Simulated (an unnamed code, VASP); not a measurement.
## YN: VASP beside the unnamed code

```
Y N
1.0
     3.98946    0.00000    0.00000
    -1.99473    3.45497    0.00000
     0.00000    0.00000    4.86590
Y N
2 2
Direct
  0.33333 0.66667 0.75000
  0.66667 0.33333 0.25000
  0.33333 0.66667 0.25000
  0.66667 0.33333 0.75000
```

Alike in both runs: functional PBEsol; k mesh 5 × 5 × 4; no spin polarisation.

The unnamed code relaxed the structure, and its values are those at the end. VASP's run is a single point on that final structure, the one shown.

|  | VASP | unnamed code |
| --- | --- | --- |
| version | VASP 6.6.1 | unnamed code |
| potentials or method | VASP PAW PBE potentials, release 64 (Y_sv, N) | plane waves, PAW |
| plane-wave cutoff (eV) | 600 | 420 |
| occupations | gaussian, width 0.01 eV | fixed |
| valence electrons in the cell | 32 | 32 |

|  | VASP | unnamed code | unnamed code less VASP |
| --- | --- | --- | --- |
| pressure (GPa) | -0.2 | 0.0 | +0.20 |

VASP's potentials were made for PBE, not for PBEsol.
